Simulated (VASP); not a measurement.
Here is a VASP 6.6.1 calculation.

Contents of POSCAR:

```
HfN
1.0
    0.0000000000      2.2560000000      2.2560000000
    2.2560000000      0.0000000000      2.2560000000
    2.2560000000      2.2560000000      0.0000000000
Hf N
1 1
Direct
    0.0000000000      0.0000000000      0.0000000000
    0.5000000000      0.5000000000      0.5000000000
```

Contents of INCAR.step1:

```
SYSTEM = HfN
PREC     = Accurate       ! precision mode
ENCUT    = 660            ! plane-wave cutoff, eV
ISMEAR   = 0              ! smearing method
SIGMA    = 0.1            ! smearing width, eV
LREAL    = .False.        ! projectors in reciprocal space
LASPH    = .True.         ! aspherical terms in the spheres
NELM     = 120            ! most SCF steps
NBANDS   = 14             ! bands
GGA      = PE             ! functional
ALGO     = Normal         ! electronic algorithm
EDIFF    = 1E-5           ! SCF threshold, eV
LWAVE    = .True.         ! write WAVECAR
LCHARG   = .False.        ! write CHGCAR
GGA_COMPAT= .False.
```

The input INCAR.step2:

```
SYSTEM = HfN
PREC     = Accurate       ! precision mode
ENCUT    = 660            ! plane-wave cutoff, eV
EDIFF    = 1E-6           ! SCF threshold, eV
ISMEAR   = 0              ! smearing method
SIGMA    = 0.1            ! smearing width, eV
LREAL    = .False.        ! projectors in reciprocal space
LASPH    = .True.         ! aspherical terms in the spheres
NELM     = 120            ! most SCF steps
ALGO     = Normal         ! electronic algorithm
ISIF     = 2              ! what is computed and relaxed
LWAVE    = .False.        ! write WAVECAR
LCHARG   = .False.        ! write CHGCAR
METAGGA  = R2SCAN         ! meta-GGA
LMIXTAU  = .True.       
NBANDS   = 14             ! bands
ISTART   = 1            
GGA_COMPAT= .False.
```

Contents of KPOINTS:

```
Automatic mesh
0
Gamma
  8 8 8
  0 0 0
```

Potentials or basis: VASP PAW PBE potentials, release 64 (Hf_pv, N).

Launch:

```console
$ cat potpaw_PBE.64/Hf_pv/POTCAR potpaw_PBE.64/N/POTCAR > POTCAR
$ cp INCAR.step1 INCAR
$ mpirun -np 1 vasp_std > vasp.out
$ cp INCAR.step2 INCAR
$ mpirun -np 1 vasp_std > vasp.out
```

What does it give for the pressure?

0.1 GPa.

What does it give for the band gap on the k mesh?

Zero (an odd number of electrons rules out a gap without spin polarisation).

Caveat: the PAW data sets were made with another functional, which shifts forces and pressure a little; spin-orbit coupling is left out, which moves the levels of the heavy elements; an odd number of electrons without spin polarisation forces a metal; a magnetic or distorted state may lie lower.

Timing: the r2SCAN single point behind this (2 atoms in its input) took 50 s on one MPI rank of Intel Xeon 8481C. The host was shared with other jobs, which can slow a run.
